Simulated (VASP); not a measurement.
# HgTe (an interface model) in VASP: further runs

The runs below take HgTe (an interface model) through single point, with PBEsol.

Everything below comes from runs of VASP 6.6.1. Logs are shortened: lines on timing, memory, paths and dates and some standing lists are left out, and cuts for length are marked.

### 1 The cell of the first run

The cell holds layers of an interface, 24 atoms: a = 4.603 Å, b = 11.275 Å, c = 15.945 Å, α = 90.00°, β = 90.00°, γ = 90.00°.

### 2 Single point, PBEsol

The input, INCAR:

```
SYSTEM = HgTe
PREC = Accurate
ENCUT = 520
EDIFF = 1E-7
ISMEAR = 0
SIGMA = 0.1
LREAL = Auto
LASPH = .True.
NELM = 100
ALGO = Normal
ISIF = 2
LWAVE = .False.
LCHARG = .False.
GGA = PS
NBANDS = 126
LUSENCCL = .False.
```

The input, KPOINTS:

```
regular mesh
0
Gamma
  8 4 2
  0 0 0
```

The input, POSCAR:

```
HgTe
1.0
    4.6028626460      0.0000000000      0.0000000000
    0.0000000000     11.2746648388      0.0000000000
    0.0000000000      0.0000000000     15.9447839263
Hg Te
12 12
Direct
    0.0000000000      0.0000000000      0.0000000000
    0.0000000000      0.3333333333      0.3333333333
    0.0000000000      0.6666666667      0.1666666667
    0.5000000000      0.0000000000      0.2500000000
    0.5000000000      0.3333333333      0.0833333333
    0.5000000000      0.6666666667      0.4166666667
    0.5000000000      0.7500000000      0.7500000000
    0.5000000000      0.0833333333      0.5833333333
    0.5000000000      0.4166666667      0.9166666667
    0.0000000000      0.7500000000      0.5000000000
    0.0000000000      0.0833333333      0.8333333333
    0.0000000000      0.4166666667      0.6666666667
    0.5000000000      0.7500000000      0.2500000000
    0.5000000000      0.0833333333      0.0833333333
    0.5000000000      0.4166666667      0.4166666667
    0.0000000000      0.7500000000      0.0000000000
    0.0000000000      0.0833333333      0.3333333333
    0.0000000000      0.4166666667      0.1666666667
    0.0000000000      0.0000000000      0.5000000000
    0.0000000000      0.3333333333      0.8333333333
    0.0000000000      0.6666666667      0.6666666667
    0.5000000000      0.0000000000      0.7500000000
    0.5000000000      0.3333333333      0.5833333333
    0.5000000000      0.6666666667      0.9166666667
```

Potentials or basis: VASP PAW PBE potentials, release 64 (Hg, Te).

Launch:

```
cat potpaw_PBE.64/Hg/POTCAR potpaw_PBE.64/Te/POTCAR > POTCAR
mpirun -np 1 vasp_std > vasp.out
```

OUTCAR:

```text
SYSTEM = HgTe
   PREC = Accurate
   ENCUT = 520
   EDIFF = 1E-7
   ISMEAR = 0
   LREAL = Auto
   LASPH = .True.
   NELM = 100
   ISIF = 2
   GGA = PS

 ion  position               nearest neighbor table
   1  0.000  0.000  0.000-  14 2.82  14 2.82  16 2.82  11 2.82
   2  0.000  0.333  0.333-  18 2.82  17 2.82  15 2.82  15 2.82
   3  0.000  0.667  0.167-  13 2.82  13 2.82  18 2.82  16 2.82
   4  0.500  0.000  0.250-  17 2.82  17 2.82  13 2.82  14 2.82
   5  0.500  0.333  0.083-   9 2.82  14 2.82  18 2.82  18 2.82
   6  0.500  0.667  0.417-  10 2.82  10 2.82  15 2.82  13 2.82
[... 16 lines left out ...]
  23  0.500  0.333  0.583-  15 2.82   8 2.82  12 2.82  12 2.82
  24  0.500  0.667  0.917-  16 2.82  16 2.82   9 2.82   7 2.82

  LATTYP: Found a simple orthorhombic cell.
 ALAT       =     4.6028626460
 B/A-ratio  =     2.4494897428
 C/A-ratio  =     3.4641016151

  Lattice vectors:

 A1 = (   4.6028626460,   0.0000000000,   0.0000000000)
 A2 = (   0.0000000000,  11.2746648388,   0.0000000000)
 A3 = (   0.0000000000,   0.0000000000,  15.9447839263)

Analysis of symmetry for initial positions (statically):
=====================================================================
 Subroutine PRICEL returns:
 Original cell was already a primitive cell.

 Routine SETGRP: Setting up the symmetry group for a
 simple orthorhombic supercell.

 Subroutine GETGRP returns: Found  4 space group operations
 (whereof  2 operations were pure point group operations)
 out of a pool of  8 trial point group operations.

The static configuration has the point symmetry C_1h.
 The point group associated with its full space group is C_2h.

Analysis of symmetry for dynamics (positions and initial velocities):
=====================================================================
 Subroutine PRICEL returns:
 Original cell was already a primitive cell.

 Routine SETGRP: Setting up the symmetry group for a
 simple orthorhombic supercell.

 Subroutine GETGRP returns: Found  4 space group operations
 (whereof  2 operations were pure point group operations)
 out of a pool of  8 trial point group operations.

The dynamic configuration has the point symmetry C_1h.
 The point group associated with its full space group is C_2h.

 Subroutine INISYM returns: Found  4 space group operations
 (whereof  2 operations are pure point group operations),
 and found     1 'primitive' translations

----------------------------------------------------------------------------------------

                                     Primitive cell

  volume of cell :     827.4663

  direct lattice vectors                    reciprocal lattice vectors
     4.602862646  0.000000000  0.000000000     0.217256103  0.000000000  0.000000000
     0.000000000 11.274664839  0.000000000     0.000000000  0.088694433  0.000000000
     0.000000000  0.000000000 15.944783926     0.000000000  0.000000000  0.062716435

  length of vectors
     4.602862646 11.274664839 15.944783926     0.217256103  0.088694433  0.062716435

  position of ions in fractional coordinates (direct lattice)
     0.000000000  0.000000000  0.000000000
     0.000000000  0.333333333  0.333333333
     0.000000000  0.666666667  0.166666667
     0.500000000  0.000000000  0.250000000
     0.500000000  0.333333333  0.083333333
     0.500000000  0.666666667  0.416666667
[... 16 lines left out ...]
     0.500000000  0.333333333  0.583333333
     0.500000000  0.666666667  0.916666667

  ion indices of the primitive-cell ions
   primitive index   ion index
                 1           1
                 2           2
                 3           3
                 4           4
                 5           5
                 6           6
[... 16 lines left out ...]
                23          23
                24          24

----------------------------------------------------------------------------------------

 KPOINTS: regular mesh

Automatic generation of k-mesh.
 Grid dimensions read from file:
 generate k-points for:    8    4    2

 Generating k-lattice:

  Cartesian coordinates                     Fractional coordinates (reciprocal lattice)
     0.027157013  0.000000000  0.000000000     0.125000000  0.000000000  0.000000000
     0.000000000  0.022173608  0.000000000     0.000000000  0.250000000  0.000000000
     0.000000000  0.000000000  0.031358217     0.000000000  0.000000000  0.500000000

  Length of vectors
     0.027157013  0.022173608  0.031358217

  Shift w.r.t. Gamma in fractional coordinates (k-lattice)
     0.000000000  0.000000000  0.000000000

 Subroutine IBZKPT returns following result:
 ===========================================

 Found     30 irreducible k-points:

 Following reciprocal coordinates:
            Coordinates               Weight
  0.000000  0.000000  0.000000      1.000000
  0.125000  0.000000  0.000000      2.000000
  0.250000  0.000000  0.000000      2.000000
  0.375000  0.000000  0.000000      2.000000
  0.500000  0.000000  0.000000      1.000000
  0.000000  0.250000  0.000000      2.000000
[... 16 lines left out ...]
  0.250000  0.250000  0.500000      4.000000
  0.375000  0.250000  0.500000      4.000000
 [... further k-points ...]
   k-points           NKPTS =     30   k-points in BZ     NKDIM =     30   number of bands    NBANDS=    126
   number of dos      NEDOS =    301   number of ions     NIONS =     24
   total plane-waves  NPLWV = 362880
   dimension x,y,z NGX =    36 NGY =   84 NGZ =  120
   dimension x,y,z NGXF=    72 NGYF=  168 NGZF=  240
   ions per type =              12  12
   NGX,Y,Z   is equivalent  to a cutoff of  13.00, 12.39, 12.51 a.u.
   NGXF,Y,Z  is equivalent  to a cutoff of  26.00, 24.77, 25.02 a.u.
 SYSTEM =  HgTe
   PREC   = accura    normal or accurate (medium, high low for compatibility)
   ISTART =      0    job   : 0-new  1-cont  2-samecut
   ICHARG =      2    charge: 1-file 2-atom 10-const
   ISPIN  =      1    spin polarized calculation?
   LNONCOLLINEAR =      F non collinear calculations
   LSORBIT =      F    spin-orbit coupling
   LASPH  =      T    aspherical Exc in radial PAW
   ENCUT  =  520.0 eV  38.22 Ry    6.18 a.u.   8.56 20.96 29.65*2*pi/ulx,y,z
   NELM   =    100;   NELMIN=  2; NELMDL= -5     # of ELM steps
   EDIFF  = 0.1E-06   stopping-criterion for ELM
   LREAL  =      T    real-space projection
   EDIFFG = 0.1E-05   stopping-criterion for IOM
   NSW    =      0    number of steps for IOM
   IBRION =     -1    ionic relax: 0-MD 1-quasi-New 2-CG
   NFREE  =      0    steps in history (QN), initial steepest desc. (CG)
   ISIF   =      2    stress and relaxation
   ISYM   =      2    0-nonsym 1-usesym 2-fastsym
   POTIM  = 0.5000    time-step for ionic-motion
   TEBEG  =    0.0;   TEEND  =   0.0 temperature during run
   PSTRESS=    0.0 pullay stress
   NELECT =     216.0000    total number of electrons
   NUPDOWN=      -1.0000    fix difference up-down
   EMIN   =  10.00;   EMAX   =-10.00  energy-range for DOS
   EFERMI =   0.00;   METHOD = LEGACY
   ISMEAR =     0;   SIGMA  =   0.10  broadening in eV -4-tet -1-fermi 0-gaus
   EFERMI_NEDOS =   21; number of points for ismear=-14 and -15
   IALGO  =     38    algorithm
   IMIX   =      4    mixing-type and parameters
     AMIX     =   0.40;   BMIX     =  1.00
     AMIX_MAG =   1.60;   BMIX_MAG =  1.00
  volume/ion in A,a.u.               =      34.48       232.67
  Fermi-wavevector in a.u.,A,eV,Ry     =   1.046267  1.977158 14.893961  1.094675
  Thomas-Fermi vector in A             =   2.181098
   LORBIT       =      0    0 simple, 1 ext, 2 COOP (PROOUT), +10 PAW based schemes
   GGA     = PS    functional components
   LHFCALC =     F    Hartree Fock is set to
   AEXX    =    0.0000 exact exchange contribution
   IVDW    =     0    specifies the selected vdW correction
   LEPSILON=     F    determine dielectric tensor
   LRPA    =     F    only Hartree local field effects (RPA)
 non-spin polarized calculation
 Gauss-broadening in eV      SIGMA  =   0.10
  energy-cutoff  :      520.00
  volume of cell :      827.47
 maximum number of plane-waves:     22356
 NGX is ok and might be reduce to    36

 number of electron     216.0000061 magnetization

 Free energy of the ion-electron system (eV)
  ---------------------------------------------------
  ext. energy  EPLUGINS =         0.00000000
  ---------------------------------------------------
  free energy    TOTEN  =       -48.43075537 eV

  energy without entropy =      -48.41016091  energy(sigma->0) =      -48.42045814

 E-fermi :   3.1139     XC(G=0):  -8.8573

 val. band max:        3.1132106133   @ k =   0.0000   0.2500   0.0000
 cond. band min:       3.1234099103   @ k =   0.1250   0.0000   0.0000
 fundamental gap:      0.0101992970
 Fermi energy:         3.1139193857

 k-point     1 :       0.0000    0.0000    0.0000
  band No.  band energies     occupation
      1     -10.4606      2.00000
      2      -9.9029      2.00000
      3      -9.7154      2.00000
      4      -8.7971      2.00000
      5      -8.7141      2.00000
      6      -8.5315      2.00000
[... 112 lines left out ...]
    119       4.9532      0.00000
    120       5.3713      0.00000

 k-point     2 :       0.1250    0.0000    0.0000
  band No.  band energies     occupation
      1     -10.3698      2.00000
      2      -9.8709      2.00000
      3      -9.6961      2.00000
      4      -8.7568      2.00000
      5      -8.6790      2.00000
      6      -8.5039      2.00000
[... 2703 lines left out ...]
      4      -8.5803      2.00000
      5      -8.4995      2.00000
      6      -8.4472      2.00000
[... 112 lines left out ...]
    119       5.2479      0.00000
    120       5.4605      0.00000

 [... further k-points ...]

 [bands above 120 left out]

------------------------ aborting loop because EDIFF is reached ----------------------------------------

  FORCE on cell =-STRESS in cart. coord.  units (eV):
  Direction    XX          YY          ZZ          XY          YZ          ZX
  --------------------------------------------------------------------------------------
  -------------------------------------------------------------------------------------
  Total        8.2091090      8.3733608      4.2663905      0.0000000      0.2709445      0.0000000
  in kB       15.8948455     16.2128773      8.2607769      0.0000000      0.5246148      0.0000000
  external PRESSURE =      13.4561666 kB  Pullay stress =       0.0000000 kB

 VOLUME and BASIS-vectors are now :
 -----------------------------------------------------------------------------
  energy-cutoff  :      520.00
  volume of cell :      827.47
      direct lattice vectors                 reciprocal lattice vectors
     4.602862646  0.000000000  0.000000000     0.217256103  0.000000000  0.000000000
     0.000000000 11.274664839  0.000000000     0.000000000  0.088694433  0.000000000
     0.000000000  0.000000000 15.944783926     0.000000000  0.000000000  0.062716435

 POSITION                                       TOTAL-FORCE (eV/Angst)
 -----------------------------------------------------------------------------------
      0.00000      0.00000      0.00000         0.000000      0.527941     -0.601676
      0.00000      3.75822      5.31493         0.000000      0.104073     -0.256961
      0.00000      7.51644      2.65746         0.000000     -0.116814      0.201787
      2.30143      0.00000      3.98620         0.000000     -0.144102     -0.363209
      2.30143      3.75822      1.32873         0.000000      0.220443     -0.567624
      2.30143      7.51644      6.64366         0.000000      0.499951      0.414199
[... 16 lines left out ...]
      2.30143      3.75822      9.30112         0.000000     -0.049013      0.147948
      2.30143      7.51644     14.61605         0.000000      0.250055      0.124629
 -----------------------------------------------------------------------------------
    total drift:                                0.000000      0.000002      0.000002

  FREE ENERGIE OF THE ION-ELECTRON SYSTEM (eV)
  ---------------------------------------------------
  free  energy   TOTEN  =       -48.4307553678 eV

  energy  without entropy=      -48.4101609116  energy(sigma->0) =      -48.42045814
```

It took 5.9 min on 1 × NVIDIA H100 80GB with 1 thread of AMD EPYC 7R13 (Zen 3), shared host; peak memory 2.8 GiB.

What came out:

| Quantity | Value |
| --- | --- |
| Free energy | -48.4308 eV |
| Pressure | 1.3 GPa |
| Largest force | 0.800 eV/Å |
| Band gap on the k mesh | zero (bands 108 and 109 overlap by 0.15 eV) |

Forces on the atoms (eV/Å):
```
Hg   0.000  0.528 -0.602
Hg   0.000  0.104 -0.257
Hg   0.000 -0.117  0.202
Hg   0.000 -0.144 -0.363
Hg   0.000  0.220 -0.568
Hg   0.000  0.500  0.414
Hg   0.000  0.117 -0.202
Hg   0.000 -0.104  0.257
Hg   0.000 -0.528  0.602
Hg   0.000 -0.500 -0.414
Hg   0.000 -0.220  0.568
Hg   0.000  0.144  0.363
Te   0.000  0.016 -0.237
Te   0.000 -0.134  0.486
Te   0.000 -0.156 -0.231
Te   0.000 -0.250 -0.125
Te   0.000  0.049 -0.148
Te   0.000 -0.059  0.342
Te   0.000  0.156  0.231
Te   0.000  0.134 -0.486
Te   0.000 -0.016  0.237
Te   0.000  0.059 -0.342
Te   0.000 -0.049  0.148
Te   0.000  0.250  0.125
```

Caveat: the PAW data sets were made with another functional, which shifts forces and pressure a little; spin-orbit coupling is left out, which moves the levels of the heavy elements.

### 3 Single point, PBEsol

This run uses another cell than the first one, of 35.17 Å³/atom.

The input, INCAR:

```
SYSTEM = HgTe
PREC = Accurate
ENCUT = 520
EDIFF = 1E-7
ISMEAR = 0
SIGMA = 0.1
LREAL = Auto
LASPH = .TRUE.
NELM = 60
ALGO = Normal
ISIF = 2
LWAVE = .FALSE.
LCHARG = .FALSE.
GGA = PS
NBANDS = 126
LUSENCCL = .FALSE.
```

The input, KPOINTS:

```
regular mesh
0
G
  8 4 2
  0 0 0
```

The input, POSCAR:

```
HgTe
1.0
    4.6028626460      0.0000000000      0.0000000000
    0.0000000000     11.2746648388      0.0000000000
    0.0000000000      0.0000000000     16.2670761977
Hg Te
12 12
Direct
    0.0000000000      0.0321237130     -0.0068575864
    0.0000000000      0.3175019352      0.3343945886
    0.0000000000      0.6373934126      0.1587929141
    0.5000000000     -0.0344830137      0.2518668094
    0.5000000000      0.3149041955      0.0805808533
    0.5000000000      0.6826824842      0.4166724333
    0.5000000000      0.7792732541      0.7578737525
    0.5000000000      0.0991647315      0.5822720780
    0.5000000000      0.3845429537      0.9235242531
    0.0000000000      0.7339841824      0.4999942334
    0.0000000000      0.1017624712      0.8360858133
    0.0000000000      0.4511496804      0.6647998573
    0.5000000000      0.7192837921      0.2430296292
    0.5000000000      0.0620996317      0.0956159065
    0.5000000000      0.4136751890      0.4129675036
    0.0000000000      0.7502097595     -0.0008849428
    0.0000000000      0.0638303749      0.3355446474
    0.0000000000      0.3903050854      0.1706797606
    0.0000000000      0.0029914777      0.5036991631
    0.0000000000      0.3545670349      0.8210507601
    0.0000000000      0.6973828746      0.6736370375
    0.5000000000      0.0263615813      0.7459869061
    0.5000000000      0.3528362918      0.5811220193
    0.5000000000      0.6664569072      0.9175516094
```

Potentials or basis: VASP PAW PBE potentials, release 64 (Hg, Te).

Launch:

```
cat potpaw_PBE.64/Hg/POTCAR potpaw_PBE.64/Te/POTCAR > POTCAR
mpirun -np 1 vasp_std > vasp.out
```

It took 13 min on 1 × NVIDIA H100 80GB with 1 thread of AMD EPYC 7R13 (Zen 3), shared host; peak memory 2.9 GiB.

The run converged. Its results:

| Quantity | Value |
| --- | --- |
| Free energy | -49.0499 eV |
| Pressure | 0.4 GPa |
| Largest force | 0.062 eV/Å |
| Band gap on the k mesh | zero (bands 108 and 109 overlap by 0.27 eV) |

Forces in eV/Å, atoms in the order of the input:
```
Hg   0.000 -0.020  0.059
Hg   0.000  0.000  0.007
Hg   0.000  0.010  0.008
Hg   0.000 -0.002  0.014
Hg   0.000 -0.020  0.059
Hg   0.000 -0.023 -0.040
Hg   0.000 -0.010 -0.008
Hg   0.000  0.000 -0.007
Hg   0.000  0.020 -0.059
Hg   0.000  0.023  0.040
Hg   0.000  0.020 -0.059
Hg   0.000  0.002 -0.014
Te   0.000 -0.007 -0.012
Te   0.000  0.007 -0.013
Te   0.000  0.006 -0.009
Te   0.000  0.016  0.002
Te   0.000  0.002 -0.012
Te   0.000 -0.012 -0.008
Te   0.000 -0.006  0.009
Te   0.000 -0.007  0.013
Te   0.000  0.007  0.012
Te   0.000  0.012  0.008
Te   0.000 -0.002  0.012
Te   0.000 -0.016 -0.002
```

Stress tensor (GPa, compression positive):
```
 0.68  0.00  0.00
 0.00  0.28 -0.10
 0.00 -0.10  0.16
```

Levels at points of the mesh, in eV from the Fermi level:
| k point | band 104 | band 105 | band 106 | band 107 | band 108 | band 109 | band 110 | band 111 | band 112 | band 113 |
| --- | --- | --- | --- | --- | --- | --- | --- | --- | --- | --- |
| (0.00, 0.00, 0.00) | -0.88 | -0.70 | -0.43 | -0.43 | -0.35 | -0.19 | -0.02 | 0.61 | 0.88 | 0.97 |
| (0.50, 0.00, 0.00) | -1.59 | -1.02 | -1.02 | -0.65 | -0.65 | 0.41 | 0.41 | 0.90 | 0.90 | 1.15 |
| (0.00, 0.50, 0.00) | -0.80 | -0.78 | -0.49 | -0.48 | -0.37 | -0.05 | 0.14 | 0.36 | 0.67 | 0.89 |
| (0.50, 0.50, 0.00) | -1.45 | -1.04 | -1.04 | -0.68 | -0.68 | -0.01 | -0.01 | 0.76 | 0.76 | 1.22 |
| (0.00, 0.00, 0.50) | -0.98 | -0.62 | -0.59 | -0.54 | -0.36 | 0.32 | 0.76 | 0.84 | 0.86 | 0.93 |
| (0.50, 0.00, 0.50) | -1.60 | -1.07 | -1.07 | -0.74 | -0.74 | 0.53 | 0.53 | 1.02 | 1.02 | 1.31 |
| (0.00, 0.50, 0.50) | -0.86 | -0.85 | -0.83 | -0.59 | -0.59 | 0.22 | 0.66 | 0.71 | 0.87 | 0.89 |
| (0.50, 0.50, 0.50) | -1.44 | -1.06 | -1.06 | -1.02 | -1.02 | 0.52 | 0.52 | 0.81 | 0.81 | 1.23 |

Caveat: the PAW data sets were made with another functional, which shifts forces and pressure a little; spin-orbit coupling is left out, which moves the levels of the heavy elements.

The gap in the log of VASP goes by the Fermi energy; the results here count the filled bands.